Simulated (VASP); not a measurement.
Write the native input for VASP 6.6.1 that does the following.

| Item | Value |
| --- | --- |
| Task | relaxation of cell and atoms |
| Functional | PBE |
| Potentials or basis | VASP PAW PBE potentials, release 64 (Mg, Be, S) |
| Cutoff | 600 eV |
| k mesh | 3 × 3 × 3 |
| Occupations | gaussian, width 0.15 eV |
| Spin | no spin polarisation |
| Dipole correction | no |
| Further INCAR settings | ALGO = Normal; EDIFF = 1e-07; IBRION = 2; EDIFFG = -0.08; NSW = 36; ISIF = 3 |

The structure of Mg2BeS3 lies in POSCAR:

```
Mg2BeS3
1.0
    2.5155600000      1.4523592400      6.0140265900
   -2.5155600000      1.4523592400      6.0140265900
    0.0000000000     -2.9047184900      6.0140265900
Mg Be S
2 1 3
Direct
    0.6966945600      0.6966945600      0.6966945600
    0.3033054400      0.3033054400      0.3033054400
    0.0000000000      0.0000000000      0.0000000000
    0.0000000000      0.0000000000      0.5000000000
    0.5000000000      0.0000000000      0.0000000000
    0.0000000000      0.5000000000      0.0000000000
```

The cell was generated, and may not be a known phase.

These files were run (other wordings do the same):

INCAR

```
SYSTEM = Mg2BeS3
  PREC = Accurate
  ENCUT = 600
  EDIFF = 1E-7
  ISMEAR = 0
  SIGMA = 0.15
  LREAL = .FALSE.
  LASPH = .TRUE.
  NELM = 120
  ALGO = Normal
  ISIF = 3
  LWAVE = .FALSE.
  LCHARG = .FALSE.
  GGA = PE
  IBRION = 2
  NSW = 36
  EDIFFG = -0.08
  GGA_COMPAT = .FALSE.
  NELMIN = 4
```

KPOINTS

```
regular mesh
0
G
  3 3 3
  0 0 0
```

Potentials or basis: VASP PAW PBE potentials, release 64 (Mg, Be, S).

The run is started by

```bash
$ cat potpaw_PBE.64/Mg/POTCAR potpaw_PBE.64/Be/POTCAR potpaw_PBE.64/S/POTCAR > POTCAR
$ mpirun -np 1 vasp_std > vasp.out
```

Results of the run:

```
Relaxed volume                        : 21.95 Å³/atom
Relaxed cell                          : a = 6.600 Å, b = 6.600 Å, c = 6.600 Å, α = 45.17°, β = 45.17°, γ = 45.17°
Space group after relaxing (to 0.1 Å) : R-3m (No. 166)
Energy gained by relaxing             : 35.6 meV/atom
Ionic steps                           : 10
Pressure after relaxing               : 0.1 GPa
Largest force after relaxing          : 0.045 eV/Å
Band gap on the k mesh                : zero (bands 12 and 13 overlap by 2.06 eV)
```

Caveat: the k points lie up to 0.49 Å⁻¹ apart in the final cell, too coarse for converged energies and pressures of a metal; the relaxation stopped at a loose force limit of 0.08 eV/Å, so its end isn't a converged minimum.

Wall time 5.9 min on 1 thread of Intel(R) Xeon(R) Processor (Emerald Rapids), on a shared host, peak memory 0.42 GiB.
